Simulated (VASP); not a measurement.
# Si5Ge5H4 in VASP: a series of runs

Si5Ge5H4 is run at these levels: PBE; tasks: single point.

Program: VASP 6.6.1. These are calculated values, not measurements. Logs are shortened: lines on timing, memory, paths and dates and some standing lists are left out, and cuts for length are marked.

## (1) The cell of the first run

The cell holds a wire or tube with vacuum around it, 14 atoms: a = 19.500 Å, b = 9.900 Å, c = 6.828 Å, α = 90.00°, β = 90.00°, γ = 90.00°.

## (2) Single point, PBE

Contents of INCAR:

```
SYSTEM = Si5Ge5H4
PREC = Accurate ; ENCUT = 410
EDIFF = 1E-6 ; ISMEAR = 0
SIGMA = 0.05 ; LREAL = .False.
LASPH = .True. ; NELM = 120
ALGO = Normal ; ISIF = 2
LWAVE = .False. ; LCHARG = .False.
GGA = PE ; NBANDS = 60
GGA_COMPAT = .False.
```

Contents of KPOINTS:

```
regular mesh
0
Gamma
  1 1 8
  0 0 0
```

Contents of POSCAR:

```
Si5Ge5H4
1.0
   19.5000000000      0.0000000000      0.0000000000
    0.0000000000      9.9000000000      0.0000000000
    0.0000000000      0.0000000000      6.8278463577
Si Ge H
5 5 4
Direct
    0.6010784342      0.4707655000      0.3333333333
    0.7021568683      0.4707655000      0.8333333333
    0.3989215658      0.4707655000      0.3333333333
    0.5000000000      0.4707655000      0.8333333333
    0.2978431317      0.4707655000      0.8333333333
    0.7021568683      0.5292345000      0.1666666667
    0.5000000000      0.5292345000      0.1666666667
    0.6010784342      0.5292345000      0.6666666667
    0.2978431317      0.5292345000      0.1666666667
    0.3989215658      0.5292345000      0.6666666667
    0.7662884467      0.5078625256      0.7275877658
    0.2337115533      0.5078625256      0.7275877658
    0.7684405131      0.4908926078      0.2759607432
    0.2315594869      0.4908926078      0.2759607432
```

Potentials or basis: VASP PAW PBE potentials, release 64 (Si, Ge_d, H).

Command:

```bash
$ cat potpaw_PBE.64/Si/POTCAR potpaw_PBE.64/Ge_d/POTCAR potpaw_PBE.64/H/POTCAR > POTCAR
$ mpirun -np 1 vasp_std > vasp.out
```

OUTCAR:

```text
SYSTEM = Si5Ge5H4
   PREC = Accurate
   ENCUT = 410
   EDIFF = 1E-6
   ISMEAR = 0
   LREAL = .False.
   LASPH = .True.
   NELM = 120
   ISIF = 2
   GGA = PE

 ion  position               nearest neighbor table
   1  0.601  0.471  0.333-   6 2.35   7 2.35   8 2.35
   2  0.702  0.471  0.833-  11 1.49   8 2.35   6 2.35
   3  0.399  0.471  0.333-   9 2.35   7 2.35  10 2.35
   4  0.500  0.471  0.833-   8 2.35  10 2.35   7 2.35
   5  0.298  0.471  0.833-  12 1.49  10 2.35   9 2.35
   6  0.702  0.529  0.167-  13 1.54   1 2.35   2 2.35
   7  0.500  0.529  0.167-   1 2.35   3 2.35   4 2.35
   8  0.601  0.529  0.667-   2 2.35   4 2.35   1 2.35
   9  0.298  0.529  0.167-  14 1.54   3 2.35   5 2.35
  10  0.399  0.529  0.667-   5 2.35   4 2.35   3 2.35
  11  0.766  0.508  0.728-   2 1.49
  12  0.234  0.508  0.728-   5 1.49
  13  0.768  0.491  0.276-   6 1.54
  14  0.232  0.491  0.276-   9 1.54

  LATTYP: Found a simple orthorhombic cell.
 ALAT       =     6.8278463577
 B/A-ratio  =     1.4499447529
 C/A-ratio  =     2.8559517860

  Lattice vectors:

 A1 = (   0.0000000000,   0.0000000000,  -6.8278463577)
 A2 = (   0.0000000000,   9.9000000000,   0.0000000000)
 A3 = (  19.5000000000,   0.0000000000,   0.0000000000)

Analysis of symmetry for initial positions (statically):
=====================================================================
 Subroutine PRICEL returns:
 Original cell was already a primitive cell.

 Routine SETGRP: Setting up the symmetry group for a
 simple orthorhombic supercell.

 Subroutine GETGRP returns: Found  2 space group operations
 (whereof  2 operations were pure point group operations)
 out of a pool of  8 trial point group operations.

The static configuration has the point symmetry C_1h.

Analysis of symmetry for dynamics (positions and initial velocities):
=====================================================================
 Subroutine PRICEL returns:
 Original cell was already a primitive cell.

 Routine SETGRP: Setting up the symmetry group for a
 simple orthorhombic supercell.

 Subroutine GETGRP returns: Found  2 space group operations
 (whereof  2 operations were pure point group operations)
[... 114 lines left out ...]
   POTIM  = 0.5000    time-step for ionic-motion
   TEBEG  =    0.0;   TEEND  =   0.0 temperature during run
   PSTRESS=    0.0 pullay stress
   NELECT =      94.0000    total number of electrons
   NUPDOWN=      -1.0000    fix difference up-down
   EMIN   =  10.00;   EMAX   =-10.00  energy-range for DOS
   EFERMI =   0.00;   METHOD = LEGACY
   ISMEAR =     0;   SIGMA  =   0.05  broadening in eV -4-tet -1-fermi 0-gaus
   EFERMI_NEDOS =   21; number of points for ismear=-14 and -15
   IALGO  =     38    algorithm
   IMIX   =      4    mixing-type and parameters
     AMIX     =   0.40;   BMIX     =  1.00
     AMIX_MAG =   1.60;   BMIX_MAG =  1.00
  volume/ion in A,a.u.               =      94.15       635.36
  Fermi-wavevector in a.u.,A,eV,Ry     =   0.678890  1.282917  6.270817  0.460892
  Thomas-Fermi vector in A             =   1.756927
   LORBIT       =      0    0 simple, 1 ext, 2 COOP (PROOUT), +10 PAW based schemes
   GGA     = PE    functional components
   LHFCALC =     F    Hartree Fock is set to
   AEXX    =    0.0000 exact exchange contribution
   IVDW    =     0    specifies the selected vdW correction
   LEPSILON=     F    determine dielectric tensor
   LRPA    =     F    only Hartree local field effects (RPA)
 non-spin polarized calculation
 Gauss-broadening in eV      SIGMA  =   0.05
  energy-cutoff  :      410.00
  volume of cell :     1318.12
 maximum number of plane-waves:     24870
 NGX is ok and might be reduce to   140
   NGX = 65   NGY = 33   NGZ = 23

 number of electron      93.9999952 magnetization

 Free energy of the ion-electron system (eV)
  ---------------------------------------------------
  ext. energy  EPLUGINS =         0.00000000
  ---------------------------------------------------
  free energy    TOTEN  =       -55.92690197 eV

  energy without entropy =      -55.92239204  energy(sigma->0) =      -55.92464700

 E-fermi :  -2.7923     XC(G=0):  -2.7473

 val. band max:       -2.8257523148   @ k =   0.0000   0.0000   0.0000
 cond. band min:      -2.7588881347   @ k =   0.0000   0.0000   0.0000
 fundamental gap:      0.0668641801
 Fermi energy:        -2.7923202247

 k-point     1 :       0.0000    0.0000    0.0000
  band No.  band energies     occupation
      1     -27.2490      2.00000
      2     -27.2489      2.00000
      3     -27.2343      2.00000
      4     -27.2256      2.00000
      5     -27.2256      2.00000
      6     -27.2206      2.00000
[... 299 lines left out ...]
     58       0.5696      0.00000
     59       1.1917      0.00000
 [bands above 59 left out]

------------------------ aborting loop because EDIFF is reached ----------------------------------------

  FORCE on cell =-STRESS in cart. coord.  units (eV):
  Direction    XX          YY          ZZ          XY          YZ          ZX
  --------------------------------------------------------------------------------------
  -------------------------------------------------------------------------------------
  Total       -1.7677089     -0.4698923     -2.7607388      0.0000000     -0.7481900      0.0000000
  in kB       -2.1486604     -0.5711568     -3.3556941      0.0000000     -0.9094293      0.0000000
  external PRESSURE =      -2.0251704 kB  Pullay stress =       0.0000000 kB

 VOLUME and BASIS-vectors are now :
 -----------------------------------------------------------------------------
  energy-cutoff  :      410.00
  volume of cell :     1318.12
      direct lattice vectors                 reciprocal lattice vectors
    19.500000000  0.000000000  0.000000000     0.051282051  0.000000000  0.000000000
     0.000000000  9.900000000  0.000000000     0.000000000  0.101010101  0.000000000
     0.000000000  0.000000000  6.827846358     0.000000000  0.000000000  0.146459066

 POSITION                                       TOTAL-FORCE (eV/Angst)
 -----------------------------------------------------------------------------------
     11.72103      4.66058      2.27595         0.141194     -0.000563     -0.038810
     13.69206      4.66058      5.68987        -0.377227      0.065520      0.656429
      7.77897      4.66058      2.27595        -0.141194     -0.000563     -0.038810
      9.75000      4.66058      5.68987         0.000000      0.005016     -0.000667
      5.80794      4.66058      5.68987         0.377227      0.065520      0.656429
     13.69206      5.23942      1.13797        -0.350567     -0.089775     -0.639442
      9.75000      5.23942      1.13797         0.000000      0.003275     -0.010408
     11.72103      5.23942      4.55190         0.127585     -0.001341      0.045791
      5.80794      5.23942      1.13797         0.350567     -0.089775     -0.639442
      7.77897      5.23942      4.55190        -0.127585     -0.001341      0.045791
     14.94262      5.02784      4.96786         0.174541      0.067191     -0.132873
      4.55738      5.02784      4.96786        -0.174541      0.067191     -0.132873
     14.98459      4.85984      1.88422         0.150060     -0.045178      0.114443
      4.51541      4.85984      1.88422        -0.150060     -0.045178      0.114443
 -----------------------------------------------------------------------------------
    total drift:                                0.000000      0.002216     -0.000727

  FREE ENERGIE OF THE ION-ELECTRON SYSTEM (eV)
  ---------------------------------------------------
  free  energy   TOTEN  =       -55.9269019692 eV

  energy  without entropy=      -55.9223920382  energy(sigma->0) =      -55.92464700
```

stdout:

```text
POSCAR found type information on POSCAR SiGeH
 POSCAR found :  3 types and      14 ions
 scaLAPACK will be used
 LDA part: xc-table for (Slater+PW92), standard interpolation
 POSCAR, INCAR and KPOINTS ok, starting setup
 FFT: planning ... GRIDC
 FFT: planning ... GRID_SOFT
 FFT: planning ... GRID
 WAVECAR not read
 entering main loop
```

Run time: 15 min. Hardware: 1 thread of Oxide Virtual Turin-like, shared host; peak memory 1 GiB.

What came out:

- Free energy: -55.9269 eV
- Largest force: 0.760 eV/Å
- Band gap on the k mesh: 0.07 eV

Forces on the atoms (eV/Å):
```
Si   0.141 -0.001 -0.039
Si  -0.377  0.066  0.656
Si  -0.141 -0.001 -0.039
Si   0.000  0.005 -0.001
Si   0.377  0.066  0.656
Ge  -0.351 -0.090 -0.639
Ge   0.000  0.003 -0.010
Ge   0.128 -0.001  0.046
Ge   0.351 -0.090 -0.639
Ge  -0.128 -0.001  0.046
H    0.175  0.067 -0.133
H   -0.175  0.067 -0.133
H    0.150 -0.045  0.114
H   -0.150 -0.045  0.114
```

Levels at points of the mesh, in eV from the valence-band top:
| k point | band 43 | band 44 | band 45 | band 46 | band 47 | band 48 | band 49 | band 50 | band 51 | band 52 |
| --- | --- | --- | --- | --- | --- | --- | --- | --- | --- | --- |
| (0.00, 0.00, 0.00) | -1.71 | -1.27 | -1.03 | -0.73 | 0.00 | 0.07 | 0.58 | 1.14 | 1.95 | 2.19 |
| (0.00, 0.00, 0.50) | -2.03 | -2.03 | -1.46 | -1.44 | -1.01 | 0.78 | 1.36 | 1.39 | 1.80 | 2.11 |

## (3) Single point, PBE

Contents of INCAR:

```
PREC = Accurate ; ENCUT = 410
EDIFF = 1E-6 ; ISMEAR = 0
SIGMA = 0.05 ; LREAL = False
LASPH = True ; NELM = 120
ALGO = Normal ; ISIF = 2
LWAVE = False ; LCHARG = True
GGA = PE ; LELF = True
LVHAR = True ; NBANDS = 60
GGA_COMPAT = False
```

Contents of KPOINTS:

```
regular mesh
0
Gamma
  1 1 8
```

Contents of POSCAR:

```
Si5Ge5H4
1.0
   19.5000000000      0.0000000000      0.0000000000
    0.0000000000      9.9000000000      0.0000000000
    0.0000000000      0.0000000000      6.8350837571
Si Ge H
5 5 4
Direct
    0.6009012303      0.4685175601      0.3341257541
    0.6997323479      0.4699769161      0.8379162376
    0.3990987697      0.4685175601      0.3341257541
    0.5000000000      0.4706695627      0.8326566652
    0.3002676521      0.4699769161      0.8379162376
    0.6992142286      0.5288871442      0.1614035545
    0.5000000000      0.5258480601      0.1669872233
    0.6008556397      0.5291908249      0.6661949758
    0.3007857714      0.5288871442      0.1614035545
    0.3991443603      0.5291908249      0.6661949758
    0.7648787005      0.5047626249      0.7313469851
    0.2351212995      0.5047626249      0.7313469851
    0.7669994704      0.4991612520      0.2727390577
    0.2330005296      0.4991612520      0.2727390577
```

Potentials or basis: VASP PAW PBE potentials, release 64 (Si, Ge_d, H).

Command:

```bash
$ cat potpaw_PBE.64/Si/POTCAR potpaw_PBE.64/Ge_d/POTCAR potpaw_PBE.64/H/POTCAR > POTCAR
$ mpirun -np 1 vasp_std > vasp.out
```

OUTCAR:

```text
PREC = Accurate
   ENCUT = 410
   EDIFF = 1E-6
   ISMEAR = 0
   LREAL = False
   LASPH = True
   NELM = 120
   ISIF = 2
   GGA = PE

 ion  position               nearest neighbor table
   1  0.601  0.469  0.334-   6 2.33   7 2.34   8 2.35
   2  0.700  0.470  0.838-  11 1.50   6 2.29   8 2.33
   3  0.399  0.469  0.334-   9 2.33   7 2.34  10 2.35
   4  0.500  0.471  0.833-   8 2.34  10 2.34   7 2.35
   5  0.300  0.470  0.838-  12 1.50   9 2.29  10 2.33
   6  0.699  0.529  0.161-  13 1.55   2 2.29   1 2.33
   7  0.500  0.526  0.167-   1 2.34   3 2.34   4 2.35
   8  0.601  0.529  0.666-   2 2.33   4 2.34   1 2.35
   9  0.301  0.529  0.161-  14 1.55   5 2.29   3 2.33
  10  0.399  0.529  0.666-   5 2.33   4 2.34   3 2.35
  11  0.765  0.505  0.731-   2 1.50
  12  0.235  0.505  0.731-   5 1.50
  13  0.767  0.499  0.273-   6 1.55
  14  0.233  0.499  0.273-   9 1.55

  LATTYP: Found a simple orthorhombic cell.
 ALAT       =     6.8350837571
[... 502 lines left out ...]
     58       0.5060      0.00000
     59       1.2265      0.00000
 [bands above 59 left out]

------------------------ aborting loop because EDIFF is reached ----------------------------------------

  FORCE on cell =-STRESS in cart. coord.  units (eV):
  Direction    XX          YY          ZZ          XY          YZ          ZX
  --------------------------------------------------------------------------------------
  -------------------------------------------------------------------------------------
  Total       -0.6960696     -0.3931237     -0.7221292      0.0000000     -0.0034265      0.0000000
  in kB       -0.8451807     -0.4773381     -0.8768228      0.0000000     -0.0041605      0.0000000
  external PRESSURE =      -0.7331139 kB  Pullay stress =       0.0000000 kB

 VOLUME and BASIS-vectors are now :
 -----------------------------------------------------------------------------
  energy-cutoff  :      410.00
  volume of cell :     1319.51
      direct lattice vectors                 reciprocal lattice vectors
    19.500000000  0.000000000  0.000000000     0.051282051  0.000000000  0.000000000
     0.000000000  9.900000000  0.000000000     0.000000000  0.101010101  0.000000000
     0.000000000  0.000000000  6.835083757     0.000000000  0.000000000  0.146303986

 POSITION                                       TOTAL-FORCE (eV/Angst)
 -----------------------------------------------------------------------------------
     11.71757      4.63832      2.28378         0.003792     -0.002649     -0.000881
     13.64478      4.65277      5.72723         0.003639     -0.000065      0.005554
      7.78243      4.63832      2.28378        -0.003792     -0.002649     -0.000881
      9.75000      4.65963      5.69128         0.000000     -0.001114     -0.001452
      5.85522      4.65277      5.72723        -0.003639     -0.000065      0.005554
     13.63468      5.23598      1.10321         0.009350     -0.000757     -0.006266
      9.75000      5.20590      1.14137         0.000000      0.001562     -0.001653
     11.71668      5.23899      4.55350         0.000281     -0.000601      0.007173
      5.86532      5.23598      1.10321        -0.009350     -0.000757     -0.006266
      7.78332      5.23899      4.55350        -0.000281     -0.000601      0.007173
     14.91513      4.99715      4.99882        -0.009824      0.000417      0.008721
      4.58487      4.99715      4.99882         0.009824      0.000417      0.008721
     14.95649      4.94170      1.86419        -0.022184      0.003430     -0.012748
      4.54351      4.94170      1.86419         0.022184      0.003430     -0.012748
 -----------------------------------------------------------------------------------
    total drift:                                0.000000     -0.000860     -0.001304

  FREE ENERGIE OF THE ION-ELECTRON SYSTEM (eV)
  ---------------------------------------------------
  free  energy   TOTEN  =       -55.9884904442 eV

  energy  without entropy=      -55.9852034571  energy(sigma->0) =      -55.98684695
```

OSZICAR:

```text
N       E                     dE             d eps       ncg     rms          rms(c)
DAV:   1     0.581616727388E+03    0.58162E+03   -0.37114E+04   720   0.124E+03
DAV:   2     0.207946285470E+02   -0.56082E+03   -0.54364E+03   768   0.269E+02
DAV:   3    -0.549292879705E+02   -0.75724E+02   -0.75195E+02   876   0.127E+02
[... 15 lines left out ...]
DAV:  19    -0.559884547859E+02   -0.11186E-03   -0.47075E-06   504   0.583E-03    0.949E-04
DAV:  20    -0.559884780616E+02   -0.23276E-04   -0.64019E-07   472   0.264E-03    0.499E-04
DAV:  21    -0.559884876231E+02   -0.95615E-05   -0.41420E-07   432   0.197E-03    0.222E-04
DAV:  22    -0.559884898537E+02   -0.22306E-05   -0.15315E-07   436   0.116E-03    0.111E-04
DAV:  23    -0.559884904442E+02   -0.59055E-06   -0.61714E-08   420   0.804E-04
   1 F= -.55988490E+02 E0= -.55986847E+02  d E =-.328699E-02
```

stdout:

```text
POSCAR found type information on POSCAR SiGeH
 POSCAR found :  3 types and      14 ions
 scaLAPACK will be used
 LDA part: xc-table for (Slater+PW92), standard interpolation
 POSCAR, INCAR and KPOINTS ok, starting setup
 FFT: planning ... GRIDC
 FFT: planning ... GRID_SOFT
 FFT: planning ... GRID
 WAVECAR not read
 entering main loop
```

Run time: 16 min. Hardware: 1 thread of Oxide Virtual Turin-like, shared host; peak memory 1 GiB.

What came out:

```
Free energy            : -55.9885 eV
Largest force          : 0.026 eV/Å
Band gap on the k mesh : 0.09 eV
```

Forces on the atoms (eV/Å):
```
Si   0.004 -0.003 -0.001
Si   0.004  0.000  0.006
Si  -0.004 -0.003 -0.001
Si   0.000 -0.001 -0.001
Si  -0.004  0.000  0.006
Ge   0.009 -0.001 -0.006
Ge   0.000  0.002 -0.002
Ge   0.000 -0.001  0.007
Ge  -0.009 -0.001 -0.006
Ge   0.000 -0.001  0.007
H   -0.010  0.000  0.009
H    0.010  0.000  0.009
H   -0.022  0.003 -0.013
H    0.022  0.003 -0.013
```

Levels at points of the mesh, in eV from the valence-band top:
| k point | band 43 | band 44 | band 45 | band 46 | band 47 | band 48 | band 49 | band 50 | band 51 | band 52 |
| --- | --- | --- | --- | --- | --- | --- | --- | --- | --- | --- |
| (0.00, 0.00, 0.00) | -1.69 | -1.30 | -1.02 | -0.71 | 0.00 | 0.09 | 0.59 | 1.24 | 2.01 | 2.26 |
| (0.00, 0.00, 0.50) | -2.05 | -2.02 | -1.50 | -1.46 | -0.99 | 0.88 | 1.40 | 1.50 | 1.81 | 2.12 |
